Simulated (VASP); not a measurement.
Rh, 1 atom in the cell. The structure is tetragonal, space group I4/mmm (No. 139). The conventional cell has a = 2.919 Å, b = 2.919 Å, c = 3.220 Å, α = 90.00°, β = 90.00°, γ = 90.00°. Within 3.5 Å of Rh (site symmetry 4/mmm) lie 14 Rh at 2.62 to 3.22 Å.  This cell differs from its parent crystal: ratio of the length along z to the lengths across it x 0.78, volume and fractional coordinates fixed.

```yaml
Program: VASP 6.6.1
Task: single point
Functional: r2SCAN
Potentials_or_basis: VASP PAW PBE potentials, release 64 (Rh_pv)
Cutoff: 520 eV
k_mesh: 30 × 30 × 30
Occupations: gaussian, width 0.15 eV
Spin: no spin polarisation
Dipole_correction: no
Further_INCAR_settings: ALGO = Normal; EDIFF = 1e-07; NBANDS = 14
```

Potentials or basis: VASP PAW PBE potentials, release 64 (Rh_pv).

Run with:

```bash
$ cat potpaw_PBE.64/Rh_pv/POTCAR > POTCAR
$ cp INCAR.step1 INCAR
$ mpirun -np 1 vasp_std > vasp.out
$ cp INCAR.step2 INCAR
$ mpirun -np 1 vasp_std > vasp.out
```

Hardware: 1 thread of Oxide Virtual Turin-like Processor, with other jobs on the host.

Problem. Estimate the wall time of this run.

Solution. It took 31 min on 1 thread of Oxide Virtual Turin-like Processor, on a shared host, peak memory 0.41 GiB. Counts: k points 1992.
